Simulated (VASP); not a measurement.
# TaC (Fm-3m) in VASP: settings compared, part 2 of 2

VASP 6.6.1.

## 5. Single point, LDA

This run uses another cell than the first one, of 11.21 Å³/atom.

INCAR

```
SYSTEM = TaC
  ALGO = Normal
  EDIFF = 1E-6
  ENCUT = 700
  GGA = CA
  GGA_COMPAT = .FALSE.
  ISIF = 2
  ISMEAR = -1
  LASPH = .TRUE.
  LCHARG = .FALSE.
  LREAL = .FALSE.
  LWAVE = .FALSE.
  NBANDS = 16
  NELM = 120
  PREC = Accurate
  SIGMA = 0.05
```

KPOINTS

```
k-points
0
G
  10 10 10
  0 0 0
```

POSCAR

```
TaC
1.0
    0.0000000000      2.2377222834      2.2377222834
    2.2377222834      0.0000000000      2.2377222834
    2.2377222834      2.2377222834      0.0000000000
Ta C
1 1
Direct
    0.0000000000      0.0000000000      0.0000000000
    0.5000000000      0.5000000000      0.5000000000
```

Potentials or basis: VASP PAW LDA potentials, release 64 (Ta_sv_GW, C).

Run with:

```bash
> cat potpaw_LDA.64/Ta_sv_GW/POTCAR potpaw_LDA.64/C/POTCAR > POTCAR
> mpirun -np 1 vasp_std > vasp.out
```

OUTCAR:

```text
SYSTEM = TaC
   EDIFF = 1E-6
   ENCUT = 700
   GGA = CA
   ISIF = 2
   ISMEAR = -1
   LASPH = .TRUE.
   LREAL = .FALSE.
   NELM = 120
   PREC = Accurate

 ion  position               nearest neighbor table
   1  0.000  0.000  0.000-   2 2.24   2 2.24   2 2.24   2 2.24   2 2.24   2 2.24
   2  0.500  0.500  0.500-   1 2.24   1 2.24   1 2.24   1 2.24   1 2.24   1 2.24

  LATTYP: Found a face centered cubic cell.
 ALAT       =     4.4754445668

  Lattice vectors:

 A1 = (   0.0000000000,   2.2377222834,   2.2377222834)
 A2 = (   2.2377222834,   0.0000000000,   2.2377222834)
 A3 = (   2.2377222834,   2.2377222834,   0.0000000000)

Analysis of symmetry for initial positions (statically):
=====================================================================
 Subroutine PRICEL returns:
 Original cell was already a primitive cell.

 Routine SETGRP: Setting up the symmetry group for a
 face centered cubic supercell.

 Subroutine GETGRP returns: Found 48 space group operations
 (whereof 48 operations were pure point group operations)
 out of a pool of 48 trial point group operations.

The static configuration has the point symmetry O_h .

Analysis of symmetry for dynamics (positions and initial velocities):
=====================================================================
 Subroutine PRICEL returns:
 Original cell was already a primitive cell.

 Routine SETGRP: Setting up the symmetry group for a
 face centered cubic supercell.

 Subroutine GETGRP returns: Found 48 space group operations
 (whereof 48 operations were pure point group operations)
 out of a pool of 48 trial point group operations.

The dynamic configuration has the point symmetry O_h .

 Subroutine INISYM returns: Found 48 space group operations
 (whereof 48 operations are pure point group operations),
 and found     1 'primitive' translations

----------------------------------------------------------------------------------------
[... 110 lines left out ...]
   IALGO  =     38    algorithm
   IMIX   =      4    mixing-type and parameters
     AMIX     =   0.40;   BMIX     =  1.00
     AMIX_MAG =   1.60;   BMIX_MAG =  1.00
  volume/ion in A,a.u.               =      11.21        75.62
  Fermi-wavevector in a.u.,A,eV,Ry     =   1.493052  2.821459 30.330168  2.229204
  Thomas-Fermi vector in A             =   2.605502
   LORBIT       =      0    0 simple, 1 ext, 2 COOP (PROOUT), +10 PAW based schemes
   GGA     = CA    functional components
   LHFCALC =     F    Hartree Fock is set to
   AEXX    =    0.0000 exact exchange contribution
   IVDW    =     0    specifies the selected vdW correction
   LEPSILON=     F    determine dielectric tensor
   LRPA    =     F    only Hartree local field effects (RPA)
 non-spin polarized calculation
  energy-cutoff  :      700.00
  volume of cell :       22.41
 maximum number of plane-waves:       960
   NGX = 13   NGY = 13   NGZ = 13

 number of electron      17.0000000 magnetization

 Free energy of the ion-electron system (eV)
  ---------------------------------------------------
  ext. energy  EPLUGINS =         0.00000000
  ---------------------------------------------------
  free energy    TOTEN  =       -26.78088047 eV

  energy without entropy =      -26.77850116  energy(sigma->0) =      -26.77969082

 E-fermi :  11.9557     XC(G=0): -13.6863

 val. band max:       11.9117570160   @ k =   0.2000   0.0000   0.0000
 cond. band min:      12.1317589006   @ k =  -0.4000   0.3000   0.0000
 fundamental gap:      0.2200018845
 Fermi energy:        11.9557291929

 k-point     1 :       0.0000    0.0000    0.0000
  band No.  band energies     occupation
      1     -56.4125      2.00000
      2     -22.8564      2.00000
      3     -22.8564      2.00000
      4     -22.8564      2.00000
      5      -2.4858      2.00000
      6      10.6885      2.00000
[... 433 lines left out ...]
      3     -23.0625      2.00000
      4     -23.0413      2.00000
      5      -0.1437      2.00000
      6       6.1334      2.00000
[... 8 lines left out ...]
     15      23.8995      0.00000
     16      27.8518      0.00000

 [... further k-points ...]

------------------------ aborting loop because EDIFF is reached ----------------------------------------

  FORCE on cell =-STRESS in cart. coord.  units (eV):
  Direction    XX          YY          ZZ          XY          YZ          ZX
  --------------------------------------------------------------------------------------
  -------------------------------------------------------------------------------------
  Total       -1.8097162     -1.8097162     -1.8097162      0.0000000     -0.0000000      0.0000000
  in kB     -129.3815931   -129.3815931   -129.3815931      0.0000000     -0.0000000      0.0000000
  external PRESSURE =    -129.3815931 kB  Pullay stress =       0.0000000 kB

 VOLUME and BASIS-vectors are now :
 -----------------------------------------------------------------------------
  energy-cutoff  :      700.00
  volume of cell :       22.41
      direct lattice vectors                 reciprocal lattice vectors
     0.000000000  2.237722283  2.237722283    -0.223441489  0.223441489  0.223441489
     2.237722283  0.000000000  2.237722283     0.223441489 -0.223441489  0.223441489
     2.237722283  2.237722283  0.000000000     0.223441489  0.223441489 -0.223441489

 POSITION                                       TOTAL-FORCE (eV/Angst)
 -----------------------------------------------------------------------------------
      0.00000      0.00000      0.00000        -0.000000      0.000000      0.000000
      2.23772      2.23772      2.23772         0.000000     -0.000000     -0.000000
 -----------------------------------------------------------------------------------
    total drift:                               -0.000000      0.000000      0.000000

  FREE ENERGIE OF THE ION-ELECTRON SYSTEM (eV)
  ---------------------------------------------------
  free  energy   TOTEN  =       -26.7808804698 eV

  energy  without entropy=      -26.7785011626  energy(sigma->0) =      -26.77969082
```

OSZICAR:

```text
N       E                     dE             d eps       ncg     rms          rms(c)
DAV:   1     0.955369743161E+02    0.95537E+02   -0.11424E+04  1512   0.133E+03
DAV:   2    -0.280054920811E+02   -0.12354E+03   -0.11700E+03  2088   0.296E+02
DAV:   3    -0.315985999756E+02   -0.35931E+01   -0.35827E+01  1704   0.474E+01
DAV:   4    -0.316220770749E+02   -0.23477E-01   -0.23476E-01  2072   0.449E+00
DAV:   5    -0.316226967581E+02   -0.61968E-03   -0.61968E-03  1992   0.448E-01    0.536E+01
DAV:   6    -0.269006654407E+02    0.47220E+01   -0.76770E+00  1632   0.223E+01    0.461E+01
DAV:   7    -0.268204269641E+02    0.80238E-01   -0.54083E-01  1624   0.507E+00    0.215E+01
DAV:   8    -0.267822207646E+02    0.38206E-01   -0.92021E-02  1800   0.217E+00    0.105E+00
DAV:   9    -0.267810048563E+02    0.12159E-02   -0.39810E-03  1768   0.512E-01    0.412E-01
DAV:  10    -0.267809009926E+02    0.10386E-03   -0.11451E-03  1624   0.333E-01    0.131E-01
DAV:  11    -0.267809055892E+02   -0.45966E-05   -0.12178E-04  1656   0.102E-01    0.329E-02
DAV:  12    -0.267808801824E+02    0.25407E-04   -0.45109E-05  1768   0.548E-02    0.225E-02
DAV:  13    -0.267808804698E+02   -0.28737E-06   -0.37557E-06  1696   0.145E-02
   1 F= -.26780880E+02 E0= -.26779691E+02  d E =-.237931E-02
```

stdout:

```text
POSCAR found type information on POSCAR TaC
 POSCAR found :  2 types and       2 ions
 scaLAPACK will be used
 LDA part: xc-table for (Slater(with rela. corr.)+CA(PZ))
 , standard interpolation
 POSCAR, INCAR and KPOINTS ok, starting setup
 FFT: planning ... GRIDC
 FFT: planning ... GRID_SOFT
 FFT: planning ... GRID
 WAVECAR not read
 entering main loop
```

Wall time 26 s (1 thread of Intel Xeon Platinum 8259CL at 2.50GHz (Skylake/Cascade Lake), shared host); peak memory 0.17 GiB.

Results:

```yaml
Free_energy: -26.7809 eV
Pressure: -12.9 GPa
Band_gap_on_the_k_mesh: zero (an odd number of electrons rules out a gap without spin polarisation)
```

Levels at points of the mesh, in eV from the Fermi level:
```csv
k point,band 6,band 7,band 8,band 9,band 10,band 11,band 12,band 13
"(0.00, 0.00, 0.00)",-1.27,-1.27,-1.27,-0.36,-0.36,-0.36,0.69,0.69
"(0.50, 0.00, 0.00)",-8.51,-5.32,-5.32,2.69,2.69,3.66,5.50,9.82
"(0.50, 0.50, 0.00)",-4.41,-4.40,-1.62,-1.62,2.60,4.04,4.04,6.79
```

Caveat: the cell stands under tension; spin-orbit coupling is left out, which moves the levels of the heavy elements; an odd number of electrons without spin polarisation forces a metal; a magnetic or distorted state may lie lower.

## 6. Single point, LDA

This run uses another cell than the first one, of 10.77 Å³/atom.

INCAR

```
ALGO = Normal ; EDIFF = 1E-6
ENCUT = 700 ; GGA_COMPAT = False
ISIF = 2 ; ISMEAR = -1
LASPH = True ; LCHARG = False
LREAL = False ; LWAVE = False
NBANDS = 16 ; NELM = 120
PREC = Accurate ; SIGMA = 0.05
```

KPOINTS

```
k-points
0
Gamma
  10 10 10
```

POSCAR

```
TaC
1.0
    0.0000000000      2.2080800874      2.2080800874
    2.2080800874      0.0000000000      2.2080800874
    2.2080800874      2.2080800874      0.0000000000
Ta C
1 1
Direct
    0.0000000000      0.0000000000      0.0000000000
    0.5000000000      0.5000000000      0.5000000000
```

Potentials or basis: VASP PAW LDA potentials, release 64 (Ta_sv_GW, C).

Run with:

```bash
> cat potpaw_LDA.64/Ta_sv_GW/POTCAR potpaw_LDA.64/C/POTCAR > POTCAR
> mpirun -np 1 vasp_std > vasp.out
```

OUTCAR:

```text
EDIFF = 1E-6
   ENCUT = 700
   ISIF = 2
   ISMEAR = -1
   LASPH = True
   LREAL = False
   NELM = 120
   PREC = Accurate

 ion  position               nearest neighbor table
   1  0.000  0.000  0.000-   2 2.21   2 2.21   2 2.21   2 2.21   2 2.21   2 2.21
   2  0.500  0.500  0.500-   1 2.21   1 2.21   1 2.21   1 2.21   1 2.21   1 2.21

  LATTYP: Found a face centered cubic cell.
 ALAT       =     4.4161601748

  Lattice vectors:

 A1 = (   0.0000000000,   2.2080800874,   2.2080800874)
 A2 = (   2.2080800874,   0.0000000000,   2.2080800874)
 A3 = (   2.2080800874,   2.2080800874,   0.0000000000)

Analysis of symmetry for initial positions (statically):
=====================================================================
 Subroutine PRICEL returns:
 Original cell was already a primitive cell.

 Routine SETGRP: Setting up the symmetry group for a
 face centered cubic supercell.

 Subroutine GETGRP returns: Found 48 space group operations
 (whereof 48 operations were pure point group operations)
 out of a pool of 48 trial point group operations.

The static configuration has the point symmetry O_h .

Analysis of symmetry for dynamics (positions and initial velocities):
=====================================================================
 Subroutine PRICEL returns:
 Original cell was already a primitive cell.

 Routine SETGRP: Setting up the symmetry group for a
 face centered cubic supercell.

 Subroutine GETGRP returns: Found 48 space group operations
 (whereof 48 operations were pure point group operations)
 out of a pool of 48 trial point group operations.

The dynamic configuration has the point symmetry O_h .

 Subroutine INISYM returns: Found 48 space group operations
 (whereof 48 operations are pure point group operations),
 and found     1 'primitive' translations

----------------------------------------------------------------------------------------

                                     Primitive cell

  volume of cell :      21.5315
[... 108 lines left out ...]
     AMIX     =   0.40;   BMIX     =  1.00
     AMIX_MAG =   1.60;   BMIX_MAG =  1.00
  volume/ion in A,a.u.               =      10.77        72.65
  Fermi-wavevector in a.u.,A,eV,Ry     =   1.513095  2.859336 31.149964  2.289458
  Thomas-Fermi vector in A             =   2.622932
   LORBIT       =      0    0 simple, 1 ext, 2 COOP (PROOUT), +10 PAW based schemes
   GGA     = CA    functional components
   LHFCALC =     F    Hartree Fock is set to
   AEXX    =    0.0000 exact exchange contribution
   IVDW    =     0    specifies the selected vdW correction
   LEPSILON=     F    determine dielectric tensor
   LRPA    =     F    only Hartree local field effects (RPA)
 non-spin polarized calculation
  energy-cutoff  :      700.00
  volume of cell :       21.53
 maximum number of plane-waves:       934
   NGX = 13   NGY = 13   NGZ = 13

 number of electron      17.0000001 magnetization

 Free energy of the ion-electron system (eV)
  ---------------------------------------------------
  ext. energy  EPLUGINS =         0.00000000
  ---------------------------------------------------
  free energy    TOTEN  =       -26.81513662 eV

  energy without entropy =      -26.81296114  energy(sigma->0) =      -26.81404888

 E-fermi :  12.5187     XC(G=0): -13.9082

 val. band max:       12.4751736538   @ k =   0.2000   0.0000   0.0000
 cond. band min:      12.7135483108   @ k =  -0.4000   0.3000   0.0000
 fundamental gap:      0.2383746570
 Fermi energy:        12.5186523680

 k-point     1 :       0.0000    0.0000    0.0000
  band No.  band energies     occupation
      1     -55.7318      2.00000
      2     -22.1702      2.00000
      3     -22.1702      2.00000
      4     -22.1702      2.00000
      5      -2.1895      2.00000
      6      11.1865      2.00000
[... 433 lines left out ...]
      3     -22.4088      2.00000
      4     -22.3840      2.00000
      5       0.2214      2.00000
      6       6.5693      2.00000
[... 8 lines left out ...]
     15      24.8622      0.00000
     16      28.9277      0.00000

 [... further k-points ...]

------------------------ aborting loop because EDIFF is reached ----------------------------------------

  FORCE on cell =-STRESS in cart. coord.  units (eV):
  Direction    XX          YY          ZZ          XY          YZ          ZX
  --------------------------------------------------------------------------------------
  -------------------------------------------------------------------------------------
  Total        0.0476309      0.0476309      0.0476309      0.0000000      0.0000000      0.0000000
  in kB        3.5442536      3.5442536      3.5442536      0.0000000      0.0000000      0.0000000
  external PRESSURE =       3.5442536 kB  Pullay stress =       0.0000000 kB

 VOLUME and BASIS-vectors are now :
 -----------------------------------------------------------------------------
  energy-cutoff  :      700.00
  volume of cell :       21.53
      direct lattice vectors                 reciprocal lattice vectors
     0.000000000  2.208080087  2.208080087    -0.226441062  0.226441062  0.226441062
     2.208080087  0.000000000  2.208080087     0.226441062 -0.226441062  0.226441062
     2.208080087  2.208080087  0.000000000     0.226441062  0.226441062 -0.226441062

 POSITION                                       TOTAL-FORCE (eV/Angst)
 -----------------------------------------------------------------------------------
      0.00000      0.00000      0.00000         0.000000     -0.000000      0.000000
      2.20808      2.20808      2.20808        -0.000000      0.000000      0.000000
 -----------------------------------------------------------------------------------
    total drift:                               -0.000000      0.000000      0.000000

  FREE ENERGIE OF THE ION-ELECTRON SYSTEM (eV)
  ---------------------------------------------------
  free  energy   TOTEN  =       -26.8151366215 eV

  energy  without entropy=      -26.8129611417  energy(sigma->0) =      -26.81404888
```

OSZICAR:

```text
N       E                     dE             d eps       ncg     rms          rms(c)
DAV:   1     0.954442511021E+02    0.95444E+02   -0.11466E+04  1504   0.133E+03
DAV:   2    -0.280593316459E+02   -0.12350E+03   -0.11594E+03  2056   0.295E+02
DAV:   3    -0.315745270787E+02   -0.35152E+01   -0.35065E+01  1736   0.475E+01
DAV:   4    -0.315973470986E+02   -0.22820E-01   -0.22820E-01  2032   0.450E+00
DAV:   5    -0.315979698336E+02   -0.62274E-03   -0.62274E-03  2032   0.450E-01    0.562E+01
DAV:   6    -0.269125629986E+02    0.46854E+01   -0.74585E+00  1632   0.223E+01    0.471E+01
DAV:   7    -0.268483312719E+02    0.64232E-01   -0.51093E-01  1648   0.503E+00    0.208E+01
DAV:   8    -0.268162802610E+02    0.32051E-01   -0.71086E-02  1800   0.196E+00    0.113E+00
DAV:   9    -0.268152458855E+02    0.10344E-02   -0.34864E-03  1848   0.498E-01    0.533E-01
DAV:  10    -0.268151524214E+02    0.93464E-04   -0.92308E-04  1616   0.306E-01    0.891E-02
DAV:  11    -0.268151473813E+02    0.50401E-05   -0.72640E-05  1664   0.821E-02    0.356E-02
DAV:  12    -0.268151365762E+02    0.10805E-04   -0.20918E-05  1800   0.352E-02    0.322E-02
DAV:  13    -0.268151366215E+02   -0.45337E-07   -0.15238E-06  1464   0.961E-03
   1 F= -.26815137E+02 E0= -.26814049E+02  d E =-.217548E-02
```

It took 22 s on 1 thread of AMD EPYC 7R13 (Zen 3), shared host; peak memory 0.14 GiB.

What came out:

* Free energy: -26.8151 eV
* Pressure: 0.4 GPa
* Band gap on the k mesh: zero (an odd number of electrons rules out a gap without spin polarisation)

Caveat: spin-orbit coupling is left out, which moves the levels of the heavy elements; an odd number of electrons without spin polarisation forces a metal; a magnetic or distorted state may lie lower.

## 7. The runs side by side

| level | potentials or basis | cell | gap on the mesh (eV) | pressure (GPa) |
| --- | --- | --- | --- | --- |
| LDA | VASP PAW LDA potentials, release 64 (Ta_sv_GW, C) | a = 3.101 Å, angles 60.0°, 2 atoms | none | 8.1 |
| revPBE | VASP PAW PBE potentials, release 64 (Ta_sv_GW, C) | a = 3.205 Å, angles 60.0°, 2 atoms | none | -8.8 |
| LDA | VASP PAW LDA potentials, release 64 (Ta_sv_GW, C) | a = 3.165 Å, angles 60.0°, 2 atoms | none | -12.9 |
| LDA | VASP PAW LDA potentials, release 64 (Ta_sv_GW, C) | a = 3.123 Å, angles 60.0°, 2 atoms | none | 0.4 |

Alike in all rows: task single point; no spin polarisation; k mesh 10 × 10 × 10; cutoff (eV) 700; smearing fermi-dirac 0.05 eV.

Caveats: spin-orbit coupling is left out, which moves the levels of the heavy elements; an odd number of electrons without spin polarisation forces a metal; a magnetic or distorted state may lie lower; the cell stands under tension (at least some runs); the cell stands under pressure (at least some runs); the PAW data sets were made with another functional, which shifts forces and pressure a little (at least some runs).

Absolute energies hang on the potentials; compare differences alone.

The gap in the log of VASP goes by the Fermi energy; the results here count the filled bands.